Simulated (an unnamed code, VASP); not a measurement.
AlIr: VASP beside the unnamed code

```xyz
2
Lattice="2.9798 0.0000 0.0000 0.0000 2.9798 0.0000 0.0000 0.0000 2.9798" Properties=species:S:1:pos:R:3 pbc="T T T"
Ir    1.4899    1.4899    1.4899
Al    0.0000    0.0000    0.0000
```

Alike in both runs: task single point; functional r2SCAN; k mesh 11 × 11 × 11; no spin polarisation; Hubbard terms Ir d U = 2.31 eV.

|  | VASP | unnamed code |
| --- | --- | --- |
| version | VASP 6.6.1 | unnamed code |
| potentials or method | VASP PAW PBE potentials, release 64 (Ir, Al) | PAW plane waves |
| plane-wave cutoff (eV) | 550 | 500 |
| occupations | fermi-dirac, width 0.1 eV | fermi-dirac |
| valence electrons in the cell | 12 | 20 |

VASP gave:

```
pressure (GPa) : -1.2
```

Question: What did the unnamed code give for the same quantities?

Answer: Pressure (GPa): 2.2.

VASP's potentials were made for PBE, not for r2SCAN. The programs project onto different local orbitals, so the same U acts differently, and such runs can settle in different states. VASP's potentials hold 12 valence electrons a cell and the unnamed code's 20, so a difference there can come from the potentials and not from the codes. The unnamed code's warnings: filled band counts differ across k points.

Neither program's run includes spin-orbit coupling.

Time and hardware:

|  | VASP | unnamed code |
| --- | --- | --- |
| wall time | not given | 23 s |
| run on | 1 core | 1 thread |
| processor | Intel Xeon 8481C | Arm Neoverse V2 |
| launch command | `mpirun -np 1 vasp_std > vasp.out` | `dft run input.yaml --threads 1 --pin off --max-ram 2560MiB --backend cpu --events-out ev --progress --plain --runs-dir out` |

Each time is that of a single run on a host shared with other jobs, which can slow it. A run may also have computed things that aren't shown. The unnamed code was a development build. These times show the scale of the cost.
